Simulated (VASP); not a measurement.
W2Cl: single point with PBE

Crystal: W2Cl.

```
W Cl
1.0
     1.78918    1.03299    5.40380
    -1.78918    1.03299    5.40380
     0.00000   -2.06597    5.40380
W Cl
2 1
Direct
  0.75000 0.75000 0.75000
  0.25000 0.25000 0.25000
  0.00000 0.00000 0.00000
```

| Item | Value |
| --- | --- |
| Program | VASP 6.6.1 |
| Task | single point |
| Functional | PBE |
| Potentials or basis | VASP PAW PBE potentials, release 64 (W_sv, Cl) |
| Cutoff | 500 eV |
| k mesh | 6 × 6 × 6 |
| Occupations | gaussian, width 0.1 eV |
| Spin | collinear spin, zero start |
| Starting moments | [0.0, 0.0, 0.0] μB |
| Dipole correction | no |
| Further INCAR settings | ALGO = Normal; EDIFF = 1e-06; NBANDS = 28 |

```json
{"Pressure": "-22.3 GPa", "Largest force": "1.619 eV/Å", "Net moment": "0.00 μB per cell", "Valence electrons inside the program's atomic spheres": "W 11.70; Cl 4.98"}
```

Forces on the atoms (eV/Å):
```
W    0.000  0.000  1.619
W    0.000  0.000 -1.619
Cl   0.000  0.000  0.000
```

Stress tensor (GPa, compression positive):
```
-18.90   0.00   0.00
  0.00 -18.90   0.00
  0.00   0.00 -29.03
```

Levels at points of the mesh, in eV from the Fermi level:
Spin up:
| k point | band 16 | band 17 | band 18 | band 19 | band 20 | band 21 |
| --- | --- | --- | --- | --- | --- | --- |
| (0.00, 0.00, 0.00) | -1.46 | -0.93 | -0.93 | -0.33 | 0.63 | 0.63 |
| (0.50, 0.00, 0.00) | -0.61 | -0.55 | 0.64 | 0.66 | 0.78 | 0.87 |
| (0.50, 0.50, 0.00) | -0.13 | 0.08 | 0.26 | 1.10 | 1.23 | 1.63 |
| (0.50, 0.50, 0.50) | -1.68 | -1.16 | -1.16 | -0.89 | -0.23 | -0.23 |
Spin down:
```
           k point  band 14  band 15  band 16  band 17  band 18  band 19  band 20  band 21  band 22  band 23
(0.00, 0.00, 0.00)    -2.08    -2.08    -1.46    -0.93    -0.93    -0.33     0.63     0.63     2.19     2.34
(0.50, 0.00, 0.00)    -2.11    -1.81    -0.61    -0.55     0.64     0.66     0.78     0.87     1.28     2.85
(0.50, 0.50, 0.00)    -2.30    -1.27    -0.13     0.08     0.26     1.10     1.23     1.63     1.67     2.35
(0.50, 0.50, 0.50)    -2.46    -1.68    -1.68    -1.16    -1.16    -0.89    -0.23    -0.23     0.03     2.67
```

Wall time 3.4 min on 1 thread of Intel Xeon 8481C (shared host), peak memory 0.35 GiB.

Caveat: the stress differs along the axes, from -29 to -19 GPa; no moment was typed at the start, so none could form; spin-orbit coupling is left out, which moves the levels of the heavy elements; forces of over 1 eV/Å act on the atoms, so gaps and moduli don't describe the material at rest.
